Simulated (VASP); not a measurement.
# TaS2 (v_ha.a) in VASP: single point with PBEsol+D3(BJ)

Aim: the single point of TaS2 (v_ha.a) with PBEsol+D3(BJ).

Program: VASP 6.6.1. These are calculated values, not measurements. Logs are shortened: lines on timing, memory, paths and dates and some standing lists are left out, and cuts for length are marked.

### 1 The cell of the first run

The cell holds a slab with vacuum, 3 atoms: a = 3.274 Å, b = 3.274 Å, c = 24.520 Å, α = 90.00°, β = 90.00°, γ = 120.00°.

### 2 Single point, PBEsol+D3(BJ)

Input file INCAR:

```
SYSTEM = TaS2
  PREC = Accurate
  ENCUT = 400
  EDIFF = 1E-6
  ISMEAR = 0
  SIGMA = 0.04
  LREAL = .FALSE.
  LASPH = .TRUE.
  NELM = 120
  ALGO = Normal
  ISIF = 2
  LWAVE = .FALSE.
  LCHARG = .FALSE.
  LDIPOL = .TRUE.
  IDIPOL = 3
  DIPOL = 0.5 0.5 0.380
  GGA = PS
  IVDW = 12
  NBANDS = 18
  GGA_COMPAT = .FALSE.
  NELMDL = -8
```

Input file KPOINTS:

```
Automatic mesh
0
G
  12 12 1
  0 0 0
```

Input file POSCAR:

```
TaS2
1.0
    3.2742289422      0.0000000000      0.0000000000
   -1.6371144711      2.8355654418      0.0000000000
    0.0000000000      0.0000000000     24.5200000000
S Ta
2 1
Direct
    0.6666666667      0.3333333333      0.3157791874
    0.6666666667      0.3333333333      0.4431389440
    0.3333333333      0.6666666667      0.3796027685
```

Potentials or basis: VASP PAW PBE potentials, release 64 (S, Ta_pv).

On the command line:

```sh
$ cat potpaw_PBE.64/S/POTCAR potpaw_PBE.64/Ta_pv/POTCAR > POTCAR
$ mpirun -np 1 vasp_std > vasp.out
```

OUTCAR:

```text
SYSTEM = TaS2
   PREC = Accurate
   ENCUT = 400
   EDIFF = 1E-6
   ISMEAR = 0
   LREAL = .FALSE.
   LASPH = .TRUE.
   NELM = 120
   ISIF = 2
   GGA = PS
   IVDW = 12
   NELMDL = -8
 IVDW          = 12

 ion  position               nearest neighbor table
   1  0.667  0.333  0.316-   3 2.45   3 2.45   3 2.45
   2  0.667  0.333  0.443-   3 2.45   3 2.45   3 2.45
   3  0.333  0.667  0.380-   2 2.45   2 2.45   2 2.45   1 2.45   1 2.45   1 2.45

  LATTYP: Found a hexagonal cell.
 ALAT       =     3.2742289422
 C/A-ratio  =     7.4887860418

  Lattice vectors:

 A1 = (   3.2742289422,   0.0000000000,   0.0000000000)
 A2 = (  -1.6371144711,   2.8355654418,   0.0000000000)
 A3 = (   0.0000000000,   0.0000000000,  24.5200000000)

Analysis of symmetry for initial positions (statically):
=====================================================================
 Subroutine PRICEL returns:
 Original cell was already a primitive cell.

 Routine SETGRP: Setting up the symmetry group for a
 hexagonal supercell.

 Subroutine GETGRP returns: Found  6 space group operations
 (whereof  6 operations were pure point group operations)
 out of a pool of 24 trial point group operations.

The static configuration has the point symmetry C_3v.

Analysis of symmetry for dynamics (positions and initial velocities):
=====================================================================
 Subroutine PRICEL returns:
 Original cell was already a primitive cell.

 Routine SETGRP: Setting up the symmetry group for a
 hexagonal supercell.

 Subroutine GETGRP returns: Found  6 space group operations
 (whereof  6 operations were pure point group operations)
 out of a pool of 24 trial point group operations.

The dynamic configuration has the point symmetry C_3v.

 Subroutine INISYM returns: Found  6 space group operations
 (whereof  6 operations are pure point group operations),
 and found     1 'primitive' translations

----------------------------------------------------------------------------------------

                                     Primitive cell

  volume of cell :     227.6508

  direct lattice vectors                    reciprocal lattice vectors
     3.274228942  0.000000000  0.000000000     0.305415418  0.176331674  0.000000000
    -1.637114471  2.835565442  0.000000000     0.000000000  0.352663347  0.000000000
     0.000000000  0.000000000 24.520000000     0.000000000  0.000000000  0.040783034

  length of vectors
     3.274228942  3.274228942 24.520000000     0.352663347  0.352663347  0.040783034

  position of ions in fractional coordinates (direct lattice)
     0.666666667  0.333333333  0.315779187
     0.666666667  0.333333333  0.443138944
     0.333333333  0.666666667  0.379602768

  ion indices of the primitive-cell ions
   primitive index   ion index
                 1           1
                 2           2
                 3           3

----------------------------------------------------------------------------------------

 KPOINTS: Automatic mesh

Automatic generation of k-mesh.
 Grid dimensions read from file:
 generate k-points for:   12   12    1

 Generating k-lattice:

  Cartesian coordinates                     Fractional coordinates (reciprocal lattice)
     0.025451285  0.014694306  0.000000000     0.083333333  0.000000000  0.000000000
     0.000000000  0.029388612  0.000000000     0.000000000  0.083333333  0.000000000
     0.000000000  0.000000000  0.040783034     0.000000000  0.000000000  1.000000000

  Length of vectors
     0.029388612  0.029388612  0.040783034

  Shift w.r.t. Gamma in fractional coordinates (k-lattice)
     0.000000000  0.000000000  0.000000000

 Subroutine IBZKPT returns following result:
 ===========================================

 Found     19 irreducible k-points:

 Following reciprocal coordinates:
            Coordinates               Weight
  0.000000  0.000000  0.000000      1.000000
  0.083333 -0.000000  0.000000      6.000000
  0.166667 -0.000000  0.000000      6.000000
  0.250000  0.000000  0.000000      6.000000
  0.333333 -0.000000  0.000000      6.000000
  0.416667  0.000000  0.000000      6.000000
[... 11 lines left out ...]
  0.333333  0.250000  0.000000     12.000000
  0.333333  0.333333  0.000000      2.000000
   k-points           NKPTS =     19   k-points in BZ     NKDIM =     19   number of bands    NBANDS=     18
   number of dos      NEDOS =    301   number of ions     NIONS =      3
   total plane-waves  NPLWV =  92160
   dimension x,y,z NGX =    24 NGY =   24 NGZ =  160
   dimension x,y,z NGXF=    48 NGYF=   48 NGZF=  320
   ions per type =               2   1
   NGX,Y,Z   is equivalent  to a cutoff of  12.19, 12.19, 10.85 a.u.
   NGXF,Y,Z  is equivalent  to a cutoff of  24.37, 24.37, 21.70 a.u.
 SYSTEM =  TaS2
   PREC   = accura    normal or accurate (medium, high low for compatibility)
   ISTART =      0    job   : 0-new  1-cont  2-samecut
   ICHARG =      2    charge: 1-file 2-atom 10-const
   ISPIN  =      1    spin polarized calculation?
   LNONCOLLINEAR =      F non collinear calculations
   LSORBIT =      F    spin-orbit coupling
   LASPH  =      T    aspherical Exc in radial PAW
   ENCUT  =  400.0 eV  29.40 Ry    5.42 a.u.   5.34  5.34 39.99*2*pi/ulx,y,z
   NELM   =    120;   NELMIN=  2; NELMDL= -8     # of ELM steps
   EDIFF  = 0.1E-05   stopping-criterion for ELM
   LREAL  =      F    real-space projection
   EDIFFG = 0.1E-04   stopping-criterion for IOM
   NSW    =      0    number of steps for IOM
   IBRION =     -1    ionic relax: 0-MD 1-quasi-New 2-CG
   NFREE  =      0    steps in history (QN), initial steepest desc. (CG)
   ISIF   =      2    stress and relaxation
   ISYM   =      2    0-nonsym 1-usesym 2-fastsym
   POTIM  = 0.5000    time-step for ionic-motion
   TEBEG  =    0.0;   TEEND  =   0.0 temperature during run
   PSTRESS=    0.0 pullay stress
   NELECT =      23.0000    total number of electrons
   NUPDOWN=      -1.0000    fix difference up-down
   EMIN   =  10.00;   EMAX   =-10.00  energy-range for DOS
   EFERMI =   0.00;   METHOD = LEGACY
   ISMEAR =     0;   SIGMA  =   0.04  broadening in eV -4-tet -1-fermi 0-gaus
   EFERMI_NEDOS =   21; number of points for ismear=-14 and -15
   IALGO  =     38    algorithm
   IMIX   =      4    mixing-type and parameters
     AMIX     =   0.40;   BMIX     =  1.00
     AMIX_MAG =   1.60;   BMIX_MAG =  1.00
  volume/ion in A,a.u.               =      75.88       512.09
  Fermi-wavevector in a.u.,A,eV,Ry     =   0.762479  1.440876  7.910070  0.581374
  Thomas-Fermi vector in A             =   1.861949
   LORBIT       =      0    0 simple, 1 ext, 2 COOP (PROOUT), +10 PAW based schemes
   GGA     = PS    functional components
   LHFCALC =     F    Hartree Fock is set to
   AEXX    =    0.0000 exact exchange contribution
   IVDW    =    12    specifies the selected vdW correction
   LEPSILON=     F    determine dielectric tensor
   LRPA    =     F    only Hartree local field effects (RPA)
 non-spin polarized calculation
 Gauss-broadening in eV      SIGMA  =   0.04
  energy-cutoff  :      400.00
  volume of cell :      227.65
 maximum number of plane-waves:      4219
 NGX is ok and might be reduce to    24
   NGX = 11   NGY = 11   NGZ = 79

 dipolmoment           0.000000      0.000000      0.000125 electrons x Angstroem

 number of electron      22.9999997 magnetization

 dipolmoment           0.000000      0.000000     -0.000860 electrons x Angstroem

 Free energy of the ion-electron system (eV)
  ---------------------------------------------------
  ext. energy  EPLUGINS =         0.00000000
  ---------------------------------------------------
  free energy    TOTEN  =       -24.59022708 eV

  energy without entropy =      -24.58900595  energy(sigma->0) =      -24.58961652

 E-fermi :  -3.2798     XC(G=0):  -3.0533

 val. band max:       -3.2833081599   @ k =   0.2500   0.0000   0.0000
 cond. band min:      -3.1961739289   @ k =   0.3333   0.1667   0.0000
 fundamental gap:      0.0871342310
 Fermi energy:        -3.2797888163

 k-point     1 :       0.0000    0.0000    0.0000
  band No.  band energies     occupation
      1     -37.6042      2.00000
      2     -37.4491      2.00000
      3     -37.4491      2.00000
      4     -17.4182      2.00000
      5     -15.7766      2.00000
      6      -9.0105      2.00000
[... 10 lines left out ...]
     17       1.6357      0.00000
     18       2.4374      0.00000

 k-point     2 :       0.0833   -0.0000    0.0000
  band No.  band energies     occupation
      1     -37.5994      2.00000
      2     -37.4743      2.00000
      3     -37.4548      2.00000
      4     -17.3112      2.00000
      5     -15.7444      2.00000
      6      -8.8824      2.00000
[... 10 lines left out ...]
     17       2.0889      0.00000
     18       2.5706      0.00000

 k-point     3 :       0.1667   -0.0000    0.0000
  band No.  band energies     occupation
      1     -37.5863      2.00000
      2     -37.5429      2.00000
      3     -37.4704      2.00000
      4     -17.0085      2.00000
      5     -15.6535      2.00000
      6      -8.5358      2.00000
[... 10 lines left out ...]
     17       2.7839      0.00000
     18       2.9501      0.00000

 k-point     4 :       0.2500    0.0000    0.0000
  band No.  band energies     occupation
      1     -37.6350      2.00000
      2     -37.5683      2.00000
      3     -37.4917      2.00000
      4     -16.5644      2.00000
      5     -15.5211      2.00000
      6      -8.1811      2.00000
[... 270 lines left out ...]
      4     -15.5265      2.00000
      5     -15.1964      2.00000
      6      -8.3979      2.00000
[... 10 lines left out ...]
     17       4.0279      0.00000
     18       4.9907      0.00000

 k-point    18 :       0.3333    0.2500    0.0000
  band No.  band energies     occupation
      1     -37.7520      2.00000
      2     -37.6399      2.00000
      3     -37.5256      2.00000
      4     -15.3075      2.00000
      5     -15.1229      2.00000
      6      -8.3541      2.00000
[... 10 lines left out ...]
     17       3.5823      0.00000
     18       4.8220      0.00000

 k-point    19 :       0.3333    0.3333    0.0000
  band No.  band energies     occupation
      1     -37.7250      2.00000
      2     -37.6822      2.00000
      3     -37.5232      2.00000
      4     -15.2281      2.00000
      5     -15.0912      2.00000
      6      -8.3836      2.00000
[... 10 lines left out ...]
     17       3.9014      0.00000
     18       4.1792      0.00000

------------------------ aborting loop because EDIFF is reached ----------------------------------------

 vacuum level on the upper side and lower side of the slab       (xc-potential included)        -0.016         0.001

 Edisp (eV)   -0.71703

 E8    (eV) :    -0.4882

  FORCE on cell =-STRESS in cart. coord.  units (eV):
  Direction    XX          YY          ZZ          XY          YZ          ZX
  --------------------------------------------------------------------------------------
  -------------------------------------------------------------------------------------
  Total       0.03888     0.03888     0.09958     0.00000    -0.00000     0.00000
  in kB       0.27360     0.27360     0.70082     0.00000    -0.00000     0.00000
  external pressure =        0.42 kB  Pullay stress =        0.00 kB

 VOLUME and BASIS-vectors are now :
 -----------------------------------------------------------------------------
  energy-cutoff  :      400.00
  volume of cell :      227.65
      direct lattice vectors                 reciprocal lattice vectors
     3.274228942  0.000000000  0.000000000     0.305415418  0.176331674  0.000000000
    -1.637114471  2.835565442  0.000000000     0.000000000  0.352663347  0.000000000
     0.000000000  0.000000000 24.520000000     0.000000000  0.000000000  0.040783034

 POSITION                                       TOTAL-FORCE (eV/Angst)
 -----------------------------------------------------------------------------------
      1.63711      0.94519      7.74291        -0.000000     -0.000000      0.002607
      1.63711      0.94519     10.86577         0.000000      0.000000      0.084211
     -0.00000      1.89038      9.30786        -0.000000     -0.000000     -0.086818
 -----------------------------------------------------------------------------------
    total drift:                               -0.000000      0.000000      0.000181

  FREE ENERGIE OF THE ION-ELECTRON SYSTEM (eV)
  ---------------------------------------------------
  free  energy   TOTEN  =       -25.3072565706 eV

  energy  without entropy=      -25.3060354430  energy(sigma->0) =      -25.30664601

 vacuum level on the upper side and lower side of the slab         2.647         2.665
```

Wall time 43 s (1 thread of Intel Xeon 6975P-C (Granite Rapids), shared host); peak memory 0.29 GiB.

What came out:

| Property | Result |
| --- | --- |
| Free energy | -25.3073 eV |
| Largest force | 0.087 eV/Å |
| Dispersion energy per atom | -0.239 eV |

Forces in eV/Å, atoms in the order of the input:
```
S    0.000  0.000  0.003
S    0.000  0.000  0.084
Ta   0.000  0.000 -0.087
```

Caveat: the PAW data sets were made with another functional, which shifts forces and pressure a little; spin-orbit coupling is left out, which moves the levels of the heavy elements.
